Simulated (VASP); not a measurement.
# Cd2Te (R-3m) in VASP: notebook

The runs below take Cd2Te through single point, with PBE.

Everything below comes from runs of VASP 6.6.1. Logs are shortened: lines on timing, memory, paths and dates and some standing lists are left out, and cuts for length are marked.

## 1. The cell of the first run

It takes space group R-3m (No. 166, trigonal). The conventional cell has a = 4.410 Å, b = 4.410 Å, c = 15.787 Å, α = 90.00°, β = 90.00°, γ = 120.00°. Cd (site symmetry 3m) has 4 Te at 3.09 to 3.52 Å and 3 Cd at 3.10 Å within 4.1 Å. Te (site symmetry -3m) has 8 Cd at 3.09 to 3.52 Å within 4.1 Å.

The cell was generated, and may not be a known phase.

## 2. Single point, PBE

Contents of INCAR:

```
SYSTEM = Cd2Te
PREC = Accurate ; ENCUT = 500
EDIFF = 1E-6 ; ISMEAR = 0
SIGMA = 0.2 ; LREAL = .False.
LASPH = .True. ; NELM = 120
ALGO = Normal ; ISIF = 2
LWAVE = .False. ; LCHARG = .True.
GGA = PE ; LELF = .True.
LVHAR = .True. ; NBANDS = 22
GGA_COMPAT = .False.
```

Contents of KPOINTS:

```
regular mesh
0
Gamma
  6 6 6
  0 0 0
```

Contents of POSCAR:

```
Cd2Te
1.0
    2.2048932077      1.2729956870      5.2622204006
   -2.2048932077      1.2729956870      5.2622204006
    0.0000000000     -2.5459913740      5.2622204006
Cd Te
2 1
Direct
    0.2227357527      0.2227357527      0.2227357527
    0.7772642473      0.7772642473      0.7772642473
    0.0000000000      0.0000000000      0.0000000000
```

Potentials or basis: VASP PAW PBE potentials, release 64 (Cd, Te).

The run is started by

```
$ cat potpaw_PBE.64/Cd/POTCAR potpaw_PBE.64/Te/POTCAR > POTCAR
$ mpirun -np 1 vasp_std > vasp.out
```

OUTCAR:

```text
SYSTEM = Cd2Te
   PREC = Accurate
   ENCUT = 500
   EDIFF = 1E-6
   ISMEAR = 0
   LREAL = .False.
   LASPH = .True.
   NELM = 120
   ISIF = 2
   GGA = PE

 ion  position               nearest neighbor table
   1  0.223  0.223  0.223-   3 3.09   3 3.09   3 3.09   2 3.10   2 3.10   2 3.10   3 3.52
   2  0.777  0.777  0.777-   3 3.09   3 3.09   3 3.09   1 3.10   1 3.10   1 3.10   3 3.52
   3  0.000  0.000  0.000-   2 3.09   2 3.09   1 3.09   1 3.09   2 3.09   1 3.09   2 3.52   1 3.52

  LATTYP: Found a trigonal (rhomboedric) cell.
 ALAT       =     5.8457707465
 COS(alpha) =     0.7154742639

  Lattice vectors:

 A1 = (   2.2048932077,   1.2729956870,   5.2622204006)
 A2 = (  -2.2048932077,   1.2729956870,   5.2622204006)
 A3 = (   0.0000000000,  -2.5459913740,   5.2622204006)

Analysis of symmetry for initial positions (statically):
=====================================================================
 Subroutine PRICEL returns:
 Original cell was already a primitive cell.

 Routine SETGRP: Setting up the symmetry group for a
 trigonal (rhombohedral) supercell.

 Subroutine GETGRP returns: Found 12 space group operations
 (whereof 12 operations were pure point group operations)
 out of a pool of 12 trial point group operations.

The static configuration has the point symmetry D_3d.

Analysis of symmetry for dynamics (positions and initial velocities):
=====================================================================
 Subroutine PRICEL returns:
 Original cell was already a primitive cell.

 Routine SETGRP: Setting up the symmetry group for a
 trigonal (rhombohedral) supercell.

 Subroutine GETGRP returns: Found 12 space group operations
 (whereof 12 operations were pure point group operations)
 out of a pool of 12 trial point group operations.

The dynamic configuration has the point symmetry D_3d.

 Subroutine INISYM returns: Found 12 space group operations
 (whereof 12 operations are pure point group operations),
 and found     1 'primitive' translations

----------------------------------------------------------------------------------------

                                     Primitive cell

  volume of cell :      88.6206

  direct lattice vectors                    reciprocal lattice vectors
     2.204893208  1.272995687  5.262220401     0.226768352  0.130924769  0.063344617
    -2.204893208  1.272995687  5.262220401    -0.226768352  0.130924769  0.063344617
     0.000000000 -2.545991374  5.262220401     0.000000000 -0.261849539  0.063344617

  length of vectors
     5.845770747  5.845770747  5.845770747     0.269402527  0.269402527  0.269402527

  position of ions in fractional coordinates (direct lattice)
     0.222735753  0.222735753  0.222735753
     0.777264247  0.777264247  0.777264247
     0.000000000  0.000000000  0.000000000

  ion indices of the primitive-cell ions
   primitive index   ion index
                 1           1
                 2           2
                 3           3

----------------------------------------------------------------------------------------

 KPOINTS: regular mesh

Automatic generation of k-mesh.
 Grid dimensions read from file:
 generate k-points for:    6    6    6

 Generating k-lattice:

  Cartesian coordinates                     Fractional coordinates (reciprocal lattice)
     0.037794725  0.021820795  0.010557436     0.166666667 -0.000000000  0.000000000
    -0.037794725  0.021820795  0.010557436    -0.000000000  0.166666667  0.000000000
     0.000000000 -0.043641590  0.010557436     0.000000000  0.000000000  0.166666667

  Length of vectors
     0.044900421  0.044900421  0.044900421

  Shift w.r.t. Gamma in fractional coordinates (k-lattice)
     0.000000000  0.000000000  0.000000000

 Subroutine IBZKPT returns following result:
 ===========================================

 Found     32 irreducible k-points:

 Following reciprocal coordinates:
            Coordinates               Weight
  0.000000  0.000000  0.000000      1.000000
  0.166667 -0.000000  0.000000      6.000000
  0.333333 -0.000000 -0.000000      6.000000
  0.500000 -0.000000  0.000000      3.000000
  0.166667  0.166667  0.000000      6.000000
  0.333333  0.166667  0.000000     12.000000
[... 16 lines left out ...]
  0.500000  0.500000  0.166667      6.000000
 -0.333333  0.500000  0.166667     12.000000
 [... further k-points ...]
   k-points           NKPTS =     32   k-points in BZ     NKDIM =     32   number of bands    NBANDS=     22
   number of dos      NEDOS =    301   number of ions     NIONS =      3
   total plane-waves  NPLWV = 110592
   dimension x,y,z NGX =    48 NGY =   48 NGZ =   48
   dimension x,y,z NGXF=    96 NGYF=   96 NGZF=   96
   ions per type =               2   1
   NGX,Y,Z   is equivalent  to a cutoff of  13.65, 13.65, 13.65 a.u.
   NGXF,Y,Z  is equivalent  to a cutoff of  27.30, 27.30, 27.30 a.u.
 SYSTEM =  Cd2Te
   PREC   = accura    normal or accurate (medium, high low for compatibility)
   ISTART =      0    job   : 0-new  1-cont  2-samecut
   ICHARG =      2    charge: 1-file 2-atom 10-const
   ISPIN  =      1    spin polarized calculation?
   LNONCOLLINEAR =      F non collinear calculations
   LSORBIT =      F    spin-orbit coupling
   LASPH  =      T    aspherical Exc in radial PAW
   ENCUT  =  500.0 eV  36.75 Ry    6.06 a.u.  10.66 10.66 10.66*2*pi/ulx,y,z
   NELM   =    120;   NELMIN=  2; NELMDL= -5     # of ELM steps
   EDIFF  = 0.1E-05   stopping-criterion for ELM
   LREAL  =      F    real-space projection
   EDIFFG = 0.1E-04   stopping-criterion for IOM
   NSW    =      0    number of steps for IOM
   IBRION =     -1    ionic relax: 0-MD 1-quasi-New 2-CG
   NFREE  =      0    steps in history (QN), initial steepest desc. (CG)
   ISIF   =      2    stress and relaxation
   ISYM   =      2    0-nonsym 1-usesym 2-fastsym
   POTIM  = 0.5000    time-step for ionic-motion
   TEBEG  =    0.0;   TEEND  =   0.0 temperature during run
   PSTRESS=    0.0 pullay stress
   NELECT =      30.0000    total number of electrons
   NUPDOWN=      -1.0000    fix difference up-down
   EMIN   =  10.00;   EMAX   =-10.00  energy-range for DOS
   EFERMI =   0.00;   METHOD = LEGACY
   ISMEAR =     0;   SIGMA  =   0.20  broadening in eV -4-tet -1-fermi 0-gaus
   EFERMI_NEDOS =   21; number of points for ismear=-14 and -15
   IALGO  =     38    algorithm
   IMIX   =      4    mixing-type and parameters
     AMIX     =   0.40;   BMIX     =  1.00
     AMIX_MAG =   1.60;   BMIX_MAG =  1.00
  volume/ion in A,a.u.               =      29.54       199.35
  Fermi-wavevector in a.u.,A,eV,Ry     =   1.140960  2.156101 17.711917  1.301789
  Thomas-Fermi vector in A             =   2.277661
   LORBIT       =      0    0 simple, 1 ext, 2 COOP (PROOUT), +10 PAW based schemes
   GGA     = PE    functional components
   LHFCALC =     F    Hartree Fock is set to
   AEXX    =    0.0000 exact exchange contribution
   IVDW    =     0    specifies the selected vdW correction
   LEPSILON=     F    determine dielectric tensor
   LRPA    =     F    only Hartree local field effects (RPA)
 non-spin polarized calculation
 Gauss-broadening in eV      SIGMA  =   0.20
  energy-cutoff  :      500.00
  volume of cell :       88.62
 maximum number of plane-waves:      2264
 NGX is ok and might be reduce to    48
   NGX = 21   NGY = 21   NGZ = 21

 number of electron      30.0000002 magnetization

 Free energy of the ion-electron system (eV)
  ---------------------------------------------------
  ext. energy  EPLUGINS =         0.00000000
  ---------------------------------------------------
  free energy    TOTEN  =        -4.89557429 eV

  energy without entropy =       -4.88312777  energy(sigma->0) =       -4.88935103

 E-fermi :   3.1693     XC(G=0):  -9.4415

 val. band max:        2.9561859599   @ k =   0.3333   0.3333  -0.0000
 cond. band min:       3.1956821531   @ k =   0.5000   0.3333   0.1667
 fundamental gap:      0.2394961932
 Fermi energy:         3.1693244793

 k-point     1 :       0.0000    0.0000    0.0000
  band No.  band energies     occupation
      1      -8.6340      2.00000
      2      -5.8323      2.00000
      3      -5.8323      2.00000
      4      -5.7598      2.00000
      5      -5.7487      2.00000
      6      -5.7487      2.00000
[... 14 lines left out ...]
     21       9.7303      0.00000
     22      10.4924      0.00000

 k-point     2 :       0.1667   -0.0000    0.0000
  band No.  band energies     occupation
      1      -8.5208      2.00000
      2      -5.8173      2.00000
      3      -5.8064      2.00000
      4      -5.7497      2.00000
      5      -5.7053      2.00000
      6      -5.6715      2.00000
[... 14 lines left out ...]
     21       9.4744      0.00000
     22      10.0573      0.00000

 k-point     3 :       0.3333   -0.0000   -0.0000
  band No.  band energies     occupation
      1      -8.2847      2.00000
      2      -5.7738      2.00000
      3      -5.7730      2.00000
      4      -5.7140      2.00000
      5      -5.6090      2.00000
      6      -5.4997      2.00000
[... 14 lines left out ...]
     21       9.9271      0.00000
     22      10.8848      0.00000

 k-point     4 :       0.5000   -0.0000    0.0000
  band No.  band energies     occupation
      1      -8.1624      2.00000
      2      -5.8043      2.00000
      3      -5.7462      2.00000
      4      -5.6092      2.00000
      5      -5.5268      2.00000
      6      -5.4834      2.00000
[... 14 lines left out ...]
     21      11.3729      0.00000
     22      12.6528      0.00000

 k-point     5 :       0.1667    0.1667    0.0000
  band No.  band energies     occupation
      1      -8.5071      2.00000
      2      -5.8238      2.00000
      3      -5.7995      2.00000
      4      -5.7309      2.00000
      5      -5.6850      2.00000
      6      -5.6812      2.00000
[... 417 lines left out ...]
 k-point    22 :      -0.1667    0.3333    0.1667
  band No.  band energies     occupation
      1      -8.1570      2.00000
      2      -5.7960      2.00000
      3      -5.6854      2.00000
      4      -5.6195      2.00000
      5      -5.5401      2.00000
      6      -5.4938      2.00000
[... 14 lines left out ...]
     21      10.3328      0.00000
     22      10.7992      0.00000

 k-point    23 :       0.5000    0.5000    0.1667
  band No.  band energies     occupation
      1      -8.2075      2.00000
      2      -5.7951      2.00000
      3      -5.7335      2.00000
      4      -5.6064      2.00000
      5      -5.5541      2.00000
      6      -5.5183      2.00000
[... 14 lines left out ...]
     21       9.3950      0.00000
     22      11.0754      0.00000

 k-point    24 :      -0.3333    0.5000    0.1667
  band No.  band energies     occupation
      1      -8.1192      2.00000
      2      -5.7925      2.00000
      3      -5.6750      2.00000
      4      -5.6389      2.00000
      5      -5.5038      2.00000
      6      -5.4721      2.00000
[... 14 lines left out ...]
     21      10.0868      0.00000
     22      11.3961      0.00000

 [... further k-points ...]

------------------------ aborting loop because EDIFF is reached ----------------------------------------

  FORCE on cell =-STRESS in cart. coord.  units (eV):
  Direction    XX          YY          ZZ          XY          YZ          ZX
  --------------------------------------------------------------------------------------
  -------------------------------------------------------------------------------------
  Total       -0.0150695     -0.0150695     -0.0508717      0.0000000      0.0000000     -0.0000000
  in kB       -0.2724429     -0.2724429     -0.9197117      0.0000000      0.0000000     -0.0000000
  external PRESSURE =      -0.4881992 kB  Pullay stress =       0.0000000 kB

 VOLUME and BASIS-vectors are now :
 -----------------------------------------------------------------------------
  energy-cutoff  :      500.00
  volume of cell :       88.62
      direct lattice vectors                 reciprocal lattice vectors
     2.204893208  1.272995687  5.262220401     0.226768352  0.130924769  0.063344617
    -2.204893208  1.272995687  5.262220401    -0.226768352  0.130924769  0.063344617
     0.000000000 -2.545991374  5.262220401     0.000000000 -0.261849539  0.063344617

 POSITION                                       TOTAL-FORCE (eV/Angst)
 -----------------------------------------------------------------------------------
      0.00000      0.00000      3.51625         0.000000      0.000000     -0.031716
      0.00000      0.00000     12.27041         0.000000     -0.000000      0.031716
      0.00000      0.00000      0.00000        -0.000000     -0.000000     -0.000000
 -----------------------------------------------------------------------------------
    total drift:                               -0.000000      0.000000      0.000000

  FREE ENERGIE OF THE ION-ELECTRON SYSTEM (eV)
  ---------------------------------------------------
  free  energy   TOTEN  =        -4.8955742950 eV

  energy  without entropy=       -4.8831277697  energy(sigma->0) =       -4.88935103
```

It took 3.6 min on 1 thread of Intel Xeon (Emerald Rapids), shared host; peak memory 0.34 GiB.

What came out:

```yaml
Free_energy: -4.8956 eV
Pressure: 0.0 GPa
Largest_force: 0.032 eV/Å
Band_gap_on_the_k_mesh: zero (bands 15 and 16 overlap by 1.72 eV)
```

Forces in eV/Å, atoms in the order of the input:
```
Cd   0.000  0.000 -0.032
Cd   0.000  0.000  0.032
Te   0.000  0.000  0.000
```

Caveat: spin-orbit coupling is left out, which moves the levels of the heavy elements.

## 3. Single point, PBE

This run uses another cell than the first one, of 29.67 Å³/atom.

Contents of INCAR:

```
PREC = Accurate
ENCUT = 500
EDIFF = 1E-6
ISMEAR = 0
SIGMA = 0.2
LREAL = False
LASPH = True
NELM = 120
ALGO = Normal
ISIF = 2
LWAVE = False
LCHARG = False
GGA = PE
NBANDS = 22
GGA_COMPAT = False
```

Contents of KPOINTS:

```
Automatic mesh
0
Gamma
  5 5 5
```

Contents of POSCAR:

```
Cd2Te
1.0
    2.2258553927      1.2850982101      5.1869648822
   -2.2258553927      1.2850982101      5.1869648822
    0.0000000000     -2.5701964203      5.1869648822
Cd Te
2 1
Direct
    0.7797411722      0.7797411722      0.7797411722
    0.2202588278      0.2202588278      0.2202588278
    0.0000000000      0.0000000000      0.0000000000
```

Potentials or basis: VASP PAW PBE potentials, release 64 (Cd, Te).

The run is started by

```
$ cat potpaw_PBE.64/Cd/POTCAR potpaw_PBE.64/Te/POTCAR > POTCAR
$ mpirun -np 1 vasp_std > vasp.out
```

It took 47 s on 1 thread of Intel Xeon 8481C, shared host; peak memory 0.26 GiB.

It converged, with:

```
Free energy            : -4.8517 eV
Pressure               : 0.0 GPa
Largest force          : 0.072 eV/Å
Band gap on the k mesh : zero (bands 15 and 16 overlap by 1.99 eV)
```

Forces in eV/Å, atoms in the order of the input:
```
Cd   0.000  0.000 -0.072
Cd   0.000  0.000  0.072
Te   0.000  0.000  0.000
```

Stress tensor (GPa, compression positive):
```
-0.04  0.00  0.00
 0.00 -0.04  0.00
 0.00  0.00  0.16
```

Levels at points of the mesh, in eV from the Fermi level:
```
           k point  band 13  band 14  band 15  band 16  band 17  band 18
(0.00, 0.00, 0.00)    -3.43    -0.99    -0.99     2.05     3.01     3.14
```

Caveat: spin-orbit coupling is left out, which moves the levels of the heavy elements.

The gap in the log of VASP goes by the Fermi energy; the results here count the filled bands.